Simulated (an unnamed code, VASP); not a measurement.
## Two plane-wave programs on Zr3S2

```
Zr S
1.0
    -1.77012    1.77012    8.66531
     1.77012   -1.77012    8.66531
     1.77012    1.77012   -8.66531
Zr S
3 2
Cartesian
  0.0000 0.0000 11.1543
  0.0000 0.0000 6.1763
  0.0000 0.0000 0.0000
  0.0000 1.7701 4.3327
  0.0000 0.0000 8.6653
```

Alike in both runs: functional PBE; k mesh 14 × 14 × 14; occupations gaussian, width 0.1 eV; no spin polarisation.

The unnamed code relaxed the structure, and its values are those at the end. VASP's run is a single point on that final structure, the one shown.

|  | VASP | unnamed code |
| --- | --- | --- |
| version | VASP 6.6.1 | unnamed code |
| potentials or method | VASP PAW PBE potentials, release 64 (Zr_sv, S) | scalar-relativistic, plane waves, PAW |
| plane-wave cutoff (eV) | 520 | 420 |
| valence electrons in the cell | 48 | 48 |

```csv
,VASP,unnamed code,unnamed code less VASP
gap on the k mesh at the Fermi level (eV),none,none,-
pressure (GPa),0.0,0.0,-0.01
```

A gap of «none» marks a metal or a gap that the smearing closes. With one functional, cell and mesh, what is left measures potentials, basis and numerics.

Run times:

|  | unnamed code | VASP |
| --- | --- | --- |
| wall time | 6.0 min | not given |
| run on | 1 thread | 1 core |
| processor | Intel Xeon at 2.7 GHz | AMD EPYC 9R45 (Zen 5) |
| launch command | `dft run input.yaml --threads 1 --pin off --max-ram 2560MiB --backend cpu --events-out ev --progress --plain --runs-dir out` | `mpirun -np 1 vasp_std > vasp.out` |

Each run was timed once on a shared host, so it is rough. The unnamed code's time covers its whole relaxation, of 4 steps. The unnamed code was a development build.
